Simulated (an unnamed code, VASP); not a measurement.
# FeS2: VASP beside the unnamed code

POSCAR

```
FeS2
1.0
    4.5314140000      0.0000000000      0.0000000000
    0.0000000000      5.4558080000      0.0000000000
    0.0000000000      0.0000000000      3.3825250000
Fe S
2 4
Direct
    0.0000000000      0.0000000000      0.0000000000
    0.5000000000      0.5000000000      0.5000000000
    0.2134000000      0.3690000000      0.0000000000
    0.7866000000      0.6310000000      0.0000000000
    0.7134000000      0.1310000000      0.5000000000
    0.2866000000      0.8690000000      0.5000000000
```

The input INCAR.step1:

```
SYSTEM = FeS2
PREC = Accurate
ENCUT = 660
ISMEAR = -1
SIGMA = 0.1
LREAL = .False.
LASPH = .True.
NELM = 120
NBANDS = 29
GGA = PE
ALGO = Normal
EDIFF = 1E-5
LWAVE = .True.
LCHARG = .False.
GGA_COMPAT = .False.
```

File INCAR.step2:

```
SYSTEM = FeS2
PREC = Accurate
ENCUT = 660
EDIFF = 1E-6
ISMEAR = -1
SIGMA = 0.1
LREAL = .False.
LASPH = .True.
NELM = 120
ALGO = Normal
ISIF = 2
LWAVE = .False.
LCHARG = .True.
METAGGA = R2SCAN
LMIXTAU = .True.
LELF = .True.
LVHAR = .True.
NBANDS = 29
ISTART = 1
GGA_COMPAT = .False.
```

KPOINTS

```
Automatic mesh
0
Gamma
  6 5 8
  0 0 0
```

Input for the unnamed code:

```yaml
crystal:
  lattice:
    - [4.531414, 0.0, 0.0]
    - [0.0, 5.455808, 0.0]
    - [0.0, 0.0, 3.382525]
  atoms:
    - { symbol: Fe, position: [0.0, 0.0, 0.0] }
    - { symbol: Fe, position: [0.5, 0.5, 0.5] }
    - { symbol: S, position: [0.2134, 0.369, 0.0] }
    - { symbol: S, position: [0.7866, 0.631, 0.0] }
    - { symbol: S, position: [0.7134, 0.131, 0.5] }
    - { symbol: S, position: [0.2866, 0.869, 0.5] }
  symmetry: { tolerance: 0.0003 }
kpoints:
  mp_grid: { grid: [6, 5, 8], shift: [0, 0, 0] }
  band_path:
    path:
      - [0.0, 0.0, 0.0]
      - [0.5, 0.0, 0.0]
      - [0.5, 0.5, 0.0]
      - [0.0, 0.5, 0.0]
      - [0.0, 0.0, 0.0]
      - [0.0, 0.0, 0.5]
      - [0.5, 0.0, 0.5]
      - [0.5, 0.5, 0.5]
      - [0.0, 0.5, 0.5]
      - [0.0, 0.0, 0.5]
      - [0.5, 0.0, 0.0]
    npoints: 6
magnetization:
  spin_polarized: false
scf:
  occupations: { method: fermi_dirac }
  lower_state_search: "off"
  max_iter: 200
hamiltonian:
  pseudopotentials: { kind: paw }
  xc: r2scan
basis:
  ecutwfc: 500
  fft_grid_basis: typed
output:
  forces: true
  stress: true
  eigenvalues: true
  bader: true
  populations: true
  elf: true
  write_potential: true
  volumetric_format: npy
  dos:
    e_range: [-12, 8]
    de: 0.05
    projected: { site_lists: { Fe: [Fe], S: [S] } }
checkpoint:
  read: saved_state
```

Alike in both runs: task single point; functional r2SCAN; k mesh 6 × 5 × 8; no spin polarisation.

```csv
,VASP,unnamed code
version,VASP 6.6.1,unnamed code
potentials or method,"VASP PAW PBE potentials, release 64 (Fe, S)",PAW plane waves
plane-wave cutoff (eV),660,500
occupations,"fermi-dirac, width 0.1 eV",fermi-dirac
valence electrons in the cell,40,56
```

|  | VASP | unnamed code | unnamed code less VASP |
| --- | --- | --- | --- |
| pressure (GPa) | -4.2 | -4.2 | +0.02 |
| traceless stress, the component that is largest in VASP (GPa) | 2.67 | 2.59 | -0.076 |
| rms of the force components (eV/Å) | 0.310 | 0.292 | -0.0177 |

VASP's potentials were made for PBE, not for r2SCAN. Atom by atom the forces differ by 0.018 eV/Å (rms over components). VASP's potentials hold 40 valence electrons a cell and the unnamed code's 56, so a difference there can come from the potentials and not from the codes.
